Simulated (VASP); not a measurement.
# NiSO: single point with LDA

NiSO, a slab with vacuum:

```
CELL_PARAMETERS angstrom
3.41441 0.00000 0.00000
-1.70720 2.95697 0.00000
0.00000 0.00000 29.09659
ATOMIC_POSITIONS crystal
Ni 0.33333 0.66667 0.30940
O 0.66667 0.33333 0.33838
S 0.66667 0.33333 0.28017
```

```yaml
Program: VASP 6.6.1
Task: single point
Functional: LDA
Potentials_or_basis: VASP PAW LDA potentials, release 64 (Ni, O, S)
Cutoff: 520 eV
k_mesh: 12 × 12 × 1
Occupations: gaussian, width 0.01 eV
Spin: no spin polarisation
Dipole_correction: yes
Further_INCAR_settings: ALGO = Normal; EDIFF = 1e-06; NBANDS = 18
```

```json
{"Largest force": "0.666 eV/Å", "Band gap on the k mesh": "0.41 eV (least direct gap 0.80 eV)"}
```

Forces on the atoms (eV/Å):
```
Ni   0.000  0.000 -0.162
O    0.000  0.000 -0.504
S    0.000  0.000  0.666
```

Levels at points of the mesh, in eV from the valence-band top:
| k point | band 8 | band 9 | band 10 | band 11 | band 12 | band 13 | band 14 | band 15 |
| --- | --- | --- | --- | --- | --- | --- | --- | --- |
| (0.00, 0.00, 0.00) | -1.73 | -0.79 | -0.79 | -0.01 | 0.93 | 0.93 | 3.15 | 4.14 |
| (0.50, 0.00, 0.00) | -2.17 | -2.09 | -1.61 | -1.31 | 0.76 | 2.05 | 5.03 | 6.12 |

It took 3.2 min on 1 thread of Intel(R) Xeon(R) Platinum 8488C (Sapphire Rapids), with other jobs on the host, peak memory 0.38 GiB.

Spin polarisation is off, so any magnetic state and its effect on volume and gap are missing.
